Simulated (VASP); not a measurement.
Set up this calculation in VASP 6.6.1, as the native input.

| Item | Value |
| --- | --- |
| Task | single point |
| Functional | LDA |
| Potentials or basis | VASP PAW LDA potentials, release 64 (Mn_pv, As, Zn) |
| Cutoff | 520 eV |
| k mesh | 5 × 5 × 3 |
| Occupations | gaussian, width 0.059 eV |
| Spin | no spin polarisation |
| Dipole correction | no |
| Further INCAR settings | ALGO = Normal; EDIFF = 1e-06; NBANDS = 32 |

The structure of Mn2ZnAs2 lies in POSCAR:

```
Mn2ZnAs2
1.0
    4.1552510000      0.0000000000      0.0000000000
   -2.0776250000      3.5985540000      0.0000000000
    0.0000000000      0.0000000000      6.6621870000
Mn As Zn
2 2 1
Direct
    0.3333000000      0.6667000000      0.3694400000
    0.6667000000      0.3333000000      0.6305600000
    0.3333000000      0.6667000000      0.7679300000
    0.6667000000      0.3333000000      0.2320700000
    0.0000000000      0.0000000000      0.0000000000
```

One way to write it, as run:

INCAR

```
  ALGO = Normal
  EDIFF = 1E-6
  ENCUT = 520
  GGA = CA
  ISIF = 2
  ISMEAR = 0
  LASPH = T
  LCHARG = T
  LELF = T
  LREAL = F
  LVHAR = T
  LWAVE = F
  NBANDS = 32
  NELM = 60
  PREC = Accurate
  SIGMA = 0.059
```

KPOINTS

```
k-points
0
Gamma
  5 5 3
```

Potentials or basis: VASP PAW LDA potentials, release 64 (Mn_pv, As, Zn).

The run is started by

```sh
$ cat potpaw_LDA.64/Mn_pv/POTCAR potpaw_LDA.64/As/POTCAR potpaw_LDA.64/Zn/POTCAR > POTCAR
$ mpirun -np 1 vasp_std > vasp.out
```

Results of the run:

The pressure is -23.0 GPa, the largest force is 2.230 eV/Å and the band gap on the k mesh is zero (bands 24 and 25 overlap by 0.18 eV).

Caveat: the cell stands under tension; the run has no spin polarisation; forces of over 1 eV/Å act on the atoms, so gaps and moduli don't describe the material at rest.

Wall time 120 s on 1 thread of Intel Xeon 8259CL, with other jobs on the host, peak memory 0.23 GiB.
